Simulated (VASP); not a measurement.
A run of VASP 6.6.1:

The input POSCAR:

```
C
1.0
    2.4562275060      0.0000000000      0.0000000000
   -1.2281137530      2.1271554177      0.0000000000
    0.0000000000      0.0000000000     24.1339601687
C
4
Direct
    0.6666666667      0.3333333333      0.5704754400
    0.3333333333      0.6666666667      0.4295245600
    0.0000000000      0.0000000000      0.4295312300
    0.0000000000      0.0000000000      0.5704687700
```

Contents of INCAR.step1:

```
SYSTEM = C
ALGO = Normal
EDIFF = 1E-5
ENCUT = 520
GGA = PE
ISIF = 2
ISMEAR = -1
LASPH = .TRUE.
LREAL = .FALSE.
LWAVE = .TRUE.
NBANDS = 16
NELM = 100
PREC = Accurate
SIGMA = 0.05
```

Contents of INCAR.step2:

```
SYSTEM = C
AEXX = 0.25
ALGO = Normal
EDIFF = 1E-6
ENCUT = 520
GGA = PE
HFSCREEN = 0.1
ISIF = 2
ISMEAR = -1
ISTART = 1
LASPH = .TRUE.
LCHARG = .TRUE.
LELF = .TRUE.
LHFCALC = .TRUE.
LREAL = .FALSE.
LVHAR = .TRUE.
LWAVE = .FALSE.
NBANDS = 16
NELM = 100
PREC = Accurate
PRECFOCK = Normal
SIGMA = 0.05
```

KPOINTS

```
k-points
0
G
  6 6 1
  0 0 0
```

Potentials or basis: VASP PAW PBE potentials, release 64 (C).

Command:

```bash
$ cat potpaw_PBE.64/C/POTCAR > POTCAR
$ cp INCAR.step1 INCAR
$ mpirun -np 1 vasp_std > vasp.out
$ cp INCAR.step2 INCAR
$ mpirun -np 1 vasp_std > vasp.out
```

Hardware: 1 thread of Intel(R) Xeon(R) Platinum 8375C CPU @ 2.90GHz (Ice Lake), with other jobs on the host.

Q: Estimate the wall time of this run.

A: Run time: 19 min on 1 thread of Intel(R) Xeon(R) Platinum 8375C CPU @ 2.90GHz (Ice Lake), with other jobs on the host, peak memory 0.32 GiB. Counts: k points 7.
